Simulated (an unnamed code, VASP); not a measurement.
One calculation of HfO2, two programs

Contents of POSCAR:

```
HfO2
1.0
    3.5766926651      0.0000000000      0.0000000000
    0.0000000000      3.5766926651      0.0000000000
    0.0000000000      0.0000000000      5.2542466510
Hf O
2 4
Direct
    0.5000000000      0.5000000000      0.5000000000
    0.0000000000      0.0000000000      0.0000000000
    0.0000000000      0.5000000000      0.6930597911
    0.5000000000      0.0000000000      0.8069402089
    0.5000000000      0.0000000000      0.3069402089
    0.0000000000      0.5000000000      0.1930597911
```

INCAR.step1

```
SYSTEM = HfO2
  PREC = Accurate
  ENCUT = 520
  ISMEAR = 0
  SIGMA = 0.01
  LREAL = .False.
  LASPH = .True.
  NELM = 100
  NBANDS = 31
  GGA = PE
  ALGO = Normal
  EDIFF = 1E-4
  LWAVE = .True.
  LCHARG = .False.
```

File INCAR.step2:

```
SYSTEM = HfO2
  PREC = Accurate
  ENCUT = 520
  EDIFF = 1E-7
  ISMEAR = 0
  SIGMA = 0.01
  LREAL = .False.
  LASPH = .True.
  NELM = 100
  ALGO = Normal
  ISIF = 2
  LWAVE = .False.
  LCHARG = .True.
  METAGGA = R2SCAN
  LMIXTAU = .True.
  LELF = .True.
  LVHAR = .True.
  NBANDS = 31
  ISTART = 1
```

The input KPOINTS:

```
Automatic mesh
0
Gamma
  8 8 6
  0 0 0
```

Input for the unnamed code:

```yaml
crystal:
  lattice:
    - [3.5766926651, 0.0, 0.0]
    - [0.0, 3.5766926651, 0.0]
    - [0.0, 0.0, 5.254246651]
  atoms:
    - { symbol: Hf, position: [0.5, 0.5, 0.5] }
    - { symbol: Hf, position: [0.0, 0.0, 0.0] }
    - { symbol: O, position: [0.0, 0.5, 0.6930597911] }
    - { symbol: O, position: [0.5, 0.0, 0.8069402089] }
    - { symbol: O, position: [0.5, 0.0, 0.3069402089] }
    - { symbol: O, position: [0.0, 0.5, 0.1930597911] }
kpoints:
  mp_grid: { grid: [8, 8, 6] }
  band_path:
    path:
      - [0.0, 0.0, 0.0]
      - [0.0, 0.5, 0.0]
      - [0.5, 0.5, 0.0]
      - [0.0, 0.0, 0.5]
      - [0.0, 0.5, 0.5]
      - [0.5, 0.5, 0.5]
    npoints: 1
hamiltonian:
  xc: r2scan
scf:
  occupations: { method: fixed }
  n_extra_bands: 5
output:
  forces: true
  stress: true
  eigenvalues: true
```

Change from the starting cell: uniaxial_z strain +1.0%.

Alike in both runs: task single point; functional r2SCAN; k mesh 8 × 8 × 6; no spin polarisation.

|  | VASP | unnamed code |
| --- | --- | --- |
| version | VASP 6.6.1 | unnamed code |
| potentials or method | VASP PAW PBE potentials, release 64 (Hf_pv, O) | plane waves, PAW |
| plane-wave cutoff (eV) | 520 | 500 |
| occupations | gaussian, width 0.01 eV | fixed |
| valence electrons in the cell | 44 | 76 |

VASP gave:

- gap on the k mesh at the Fermi level (eV): 5.25
- pressure (GPa): -4.9
- traceless stress, the component that is largest in VASP (GPa): -1.36
- rms of the force components (eV/Å): 0.031

Problem. What did the unnamed code give for the same quantities?

Solution. gap on the k mesh at the Fermi level (eV): 5.28; pressure (GPa): -1.4; traceless stress, the component that is largest in VASP (GPa): -1.51; rms of the force components (eV/Å): 0.001.

VASP's potentials were made for PBE, not for r2SCAN. Atom by atom the forces differ by 0.032 eV/Å (rms over components). VASP's potentials hold 44 valence electrons a cell and the unnamed code's 76, so a difference there can come from the potentials and not from the codes.

Neither program's run includes spin-orbit coupling.

Run times:

|  | unnamed code | VASP |
| --- | --- | --- |
| wall time | 10 s | not given |
| run on | 2 threads | 1 core |
| processor | AMD EPYC 7R13 (Zen 3) | Intel Xeon 6975P-C (Granite Rapids) |
| launch command | `dft run input.yaml --threads 2 --pin off --max-ram 29491MiB --backend cpu --events-out ev --progress --plain --runs-dir out` | `mpirun -np 1 vasp_std > vasp.out` |

Each run was timed once on a host shared with other jobs, which can slow it. A time includes anything else that the run computed. The unnamed code was a development build.
